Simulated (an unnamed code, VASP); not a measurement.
One calculation of TaN, two programs

```xyz
16
Lattice="5.4073 3.1219 0.0000 -5.4073 3.1219 0.0000 0.0000 0.0000 24.6828" Properties=species:S:1:pos:R:3 pbc="T T T"
N     1.8024    1.0406   14.3408
N    -0.9181    2.6470   14.6444
N     4.5538    2.5936   14.6444
N     1.7716    4.1253   14.6444
N     2.7318    2.6789   17.0589
N     0.0000    4.1626   16.9983
N    -0.0810    1.0264   17.0589
N    -2.6508    2.5386   17.0589
Ta   -1.8575    4.1873   15.8221
Ta    0.9074    2.5416   15.8221
Ta    0.9501    5.7589   15.8221
Ta    3.6049    4.1626   15.7093
Ta    4.5150    2.5931   18.1952
Ta    1.7906    4.1592   18.1952
Ta    1.8024    1.0406   18.1030
Ta   -0.8982    2.6136   18.1952
```

Alike in both runs: task single point; functional PBE; k mesh 6 × 6 × 1; occupations methfessel-paxton of order 1, width 0.1 eV; no spin polarisation.

|  | VASP | unnamed code |
| --- | --- | --- |
| version | VASP 6.6.1 | unnamed code |
| potentials or method | VASP PAW PBE potentials, release 64 (N, Ta_pv) | scalar-relativistic, plane waves, PAW |
| plane-wave cutoff (eV) | 520 | 420 |
| valence electrons in the cell | 128 | 144 |

|  | VASP | unnamed code | unnamed code less VASP |
| --- | --- | --- | --- |
| gap on the k mesh at the Fermi level (eV) | none | none | - |
| rms of the force components (eV/Å) | 2.138 | 2.150 | +0.0124 |

A gap of «none» marks a metal or a gap that the smearing closes. With one functional, cell and mesh, what is left measures potentials, basis and numerics. VASP's potentials hold 128 valence electrons a cell and the unnamed code's 144, so a difference there can come from the potentials and not from the codes. The unnamed code's warnings: vacuum below fermi.

Spin-orbit coupling is off throughout.

Time and hardware:

- unnamed code: 3 s of wall time on 1 NVIDIA H100 GPU, with 4 threads of an AMD EPYC 7R13 (Zen 3).

Each run was timed once on a shared host, so it is rough. A time includes anything else that the run computed. The unnamed code was a development build.
